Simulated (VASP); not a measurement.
A run of VASP 6.6.1:

File INCAR:

```
SYSTEM = H3CCl
PREC = Accurate
ENCUT = 520
EDIFF = 1E-6
ISMEAR = -1
SIGMA = 0.05
LREAL = Auto
LASPH = .True.
NELM = 100
ALGO = Normal
ISIF = 2
LWAVE = .False.
LCHARG = .True.
GGA = PE
IVDW = 12
LELF = .True.
LVHAR = .True.
NBANDS = 82
```

KPOINTS

```
regular mesh
0
Gamma
  1 1 1
  0 0 0
```

POSCAR

```
H3CCl
1.0
    9.8538750000      0.0000000000      0.0000000000
    0.0000000000      9.8538750000      0.0000000000
    0.0000000000      0.0000000000      9.8538750000
C Cl H
8 8 24
Direct
    0.6948636958      0.8003856351      0.7009932641
    0.0247212391      0.3986046099      0.5860131167
    0.3949816696      0.3526024026      0.6223034086
    0.9696794408      0.8589615760      0.9045375550
    0.1253212569      0.5095355888      0.9148076264
    0.5755908209      0.4813436338      0.0129187756
    0.4691555353      0.1247225076      0.0520810341
    0.3063058949      0.7061993378      0.4069870990
    0.6104705002      0.6678489427      0.6025548325
   -0.0052162220      0.2261749819      0.5389351905
    0.3439053164      0.1949385394      0.5222919917
    0.8941254075      0.9979728787      0.9976176885
   -0.0624322919      0.4338496277      0.9493118190
    0.5983838845      0.6567771562      0.0243559006
    0.5464043333      0.1406756225      0.2169501846
    0.4085600842      0.5750428131      0.3300528980
    0.6405500374      0.8897819386      0.6877497431
    0.7087161142      0.7601273611      0.8022833657
    0.7861577298      0.8091740559      0.6378404435
   -0.0479100861      0.4045718055      0.6743134046
    0.1136507212      0.4074234755      0.6414227905
    0.0023645520      0.4646598419      0.4977838668
    0.4531313823      0.4181400718      0.5552840887
    0.2871154749      0.3875429717      0.6250738923
    0.4403445345      0.3309155028      0.7201329426
    1.0626479431      0.8460123555      0.9515545915
    0.9243876140      0.7668962718      0.9386967056
    1.0011391458      0.8818459743      0.8022021793
    0.1273509152      0.6030318022      0.9770775456
    0.2101609773      0.4433890221      0.9158529005
    0.1011480255      0.5271225787      0.8065862415
    0.6291839505      0.4190635664     -0.0712410092
    0.6217858457      0.4172064289      0.0831449557
    0.4751430275      0.4637972371      0.0323121615
    0.4378784996      0.2421788383      0.0181755908
    0.5247783232      0.0819170123     -0.0338547018
    0.3731425454      0.0798569091      0.0967538151
    0.3578389212      0.7799368269      0.4790501199
    0.2597962730      0.7715340412      0.3122832388
    0.2264794307      0.6539051896      0.4441399957
```

Potentials or basis: VASP PAW PBE potentials, release 64 (C, Cl, H).

Run with:

```console
$ cat potpaw_PBE.64/C/POTCAR potpaw_PBE.64/Cl/POTCAR potpaw_PBE.64/H/POTCAR > POTCAR
$ mpirun -np 1 vasp_gam > vasp.out
```

Hardware: 1 thread of Intel(R) Xeon(R) 6975P-C (Granite Rapids), on a shared host.

How long does it take, and how much memory?

Wall time 100 s on 1 thread of Intel(R) Xeon(R) 6975P-C (Granite Rapids), on a shared host, peak memory 0.88 GiB. Counts: scf iterations 19, k points 1.
